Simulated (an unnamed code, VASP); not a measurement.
**Cl: VASP beside the unnamed code**

```xyz
1
Lattice="2.2925 -3.1033 0.0426 2.2925 3.1033 0.0426 -1.4240 0.0000 2.0402" Properties=species:S:1:pos:R:3 pbc="T T T"
Cl    1.5805    0.0000    1.0627
```

Alike in both runs: task single point; functional PBEsol; k mesh 14 × 14 × 20; occupations gaussian, width 0.1 eV; no spin polarisation.

|  | VASP | unnamed code |
| --- | --- | --- |
| version | VASP 6.6.1 | unnamed code |
| potentials or method | VASP PAW PBE potentials, release 64 (Cl) | scalar-relativistic, plane waves, PAW |
| plane-wave cutoff (eV) | 520 | 420 |
| valence electrons in the cell | 7 | 7 |

```tsv
	VASP	unnamed code	unnamed code less VASP
gap on the k mesh at the Fermi level (eV)	none	none	-
pressure (GPa)	-5.2	-5.1	+0.08
traceless stress, the component that is largest in VASP (GPa)	6.31	6.26	-0.047
```

VASP's potentials were made for PBE, not for PBEsol. A gap of «none» marks a metal or a gap that the smearing closes.
